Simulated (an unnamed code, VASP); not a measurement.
One calculation of CaScC4N4, two programs

```xyz
10
Lattice="8.2699 0.0000 0.0000 0.0000 8.2699 0.0000 0.0000 0.0000 4.2191" Properties=species:S:1:pos:R:3 pbc="T T T"
Ca    0.0000    0.0000    0.0000
Sc    4.1350    4.1350    0.0000
C     1.7668    6.5031    0.0000
C     6.5031    1.7668    0.0000
C     1.7668    1.7668    0.0000
C     6.5031    6.5031    0.0000
N     2.5957    5.6742    0.0000
N     5.6742    2.5957    0.0000
N     2.5957    2.5957    0.0000
N     5.6742    5.6742    0.0000
```

Alike in both runs: task single point; functional PBE; k mesh 2 × 2 × 4; occupations gaussian, width 0.1 eV; collinear spin.

```csv
,VASP,unnamed code
version,VASP 6.6.1,unnamed code
potentials or method,"VASP PAW PBE potentials, release 64 (Ca_sv, Sc_sv, C_h, N_h)","scalar-relativistic, plane waves, PAW"
plane-wave cutoff (eV),1330,420
valence electrons in the cell,57,57
```

|  | VASP | unnamed code | unnamed code less VASP |
| --- | --- | --- | --- |
| gap on the k mesh at the Fermi level (eV) | none | none | - |
| pressure (GPa) | 0.1 | 0.1 | -0.05 |
| traceless stress, the component that is largest in VASP (GPa) | -0.01 | 0.10 | +0.111 |
| rms of the force components (eV/Å) | 0.066 | 0.057 | -0.0097 |
| net moment per atom (μB) | 0.09 | 0.09 | 0.000 |
| size of the moment on the site where the two differ most (μB) | 0.47 | 0.31 | -0.158 |

Site moments also hang on the region over which each program counts them. Atom by atom the forces differ by 0.010 eV/Å (rms over components). A gap of «none» marks a metal or a gap that the smearing closes.

The k mesh is coarse, so the values compare programs but aren't converged.

Cost of the runs:

|  | VASP | unnamed code |
| --- | --- | --- |
| wall time | not given | 54 s |
| run on | 1 core | 1 thread |
| processor | Intel Xeon 6975P-C (Granite Rapids) | Intel Xeon 6975P-C (Granite Rapids) |
| launch command | `mpirun -np 1 vasp_std > vasp.out` | `dft run input.yaml --threads 1 --pin off --max-ram 2560MiB --backend cpu --events-out ev --progress --plain --runs-dir out` |

Each run was timed once on a host shared with other jobs, which can slow it. A run may also have computed things that aren't shown. The unnamed code was a development build.
